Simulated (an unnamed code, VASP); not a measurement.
**Two plane-wave programs on TiH5**

```
Ti H
1.0
     4.25105    0.00000    0.00000
    -2.12553    3.68152    0.00000
     0.00000    0.00000    3.48326
Ti H
1 5
Cartesian
  0.0000 0.0000 0.0000
  0.0000 2.4543 0.0000
  2.1255 1.2272 0.0000
  2.1255 0.0000 1.7416
  1.0628 1.8408 1.7416
  -1.0628 1.8408 1.7416
```

Change from the starting cell: species swapped into the CeIr5 type (P6/mmm, No. 191).

Alike in both runs: task relaxation of cell and atoms; functional PBE; k mesh 6 × 6 × 6; occupations gaussian, width 0.1 eV; no spin polarisation.

|  | VASP | unnamed code |
| --- | --- | --- |
| version | VASP 6.6.1 | unnamed code |
| potentials or method | VASP PAW PBE potentials, release 64 (Ti_sv, H), cutoff 600 eV | scalar-relativistic, plane waves, PAW |
| valence electrons in the cell | 17 | 17 |

VASP gave:

```
gap on the k mesh at the Fermi level, each at its own relaxed structure (eV) : none
relaxed volume (Å³/atom)                                                     : 4.73
relaxed length of the cell vector where the two differ most in proportion (Å)              : 3.318
```

**Question.** What did the unnamed code give for the same quantities?

**Answer.** gap on the k mesh at the Fermi level, each at its own relaxed structure (eV): none; relaxed volume (Å³/atom): 4.77; relaxed length of the cell vector where the two differ most in proportion (Å): 3.326.

A gap of «none» marks a metal or a gap that the smearing closes.

Noted on VASP's run: the volume moved by over 15 %.

Run times:

|  | VASP | unnamed code |
| --- | --- | --- |
| wall time | not given | 7.8 s |
| run on | 1 core | 1 thread |
| processor | Intel Xeon 6975P-C (Granite Rapids) | Intel Xeon Platinum 8488C (Sapphire Rapids) |
| launch command | `mpirun -np 1 vasp_std > vasp.out` | `dft run input.yaml --threads 1 --pin off --max-ram 2560MiB --backend cpu --events-out ev --progress --plain --runs-dir out` |

Each time is that of a single run on a host shared with other jobs, which can slow it. The unnamed code's time covers its whole relaxation, of 7 steps. The unnamed code was a development build.
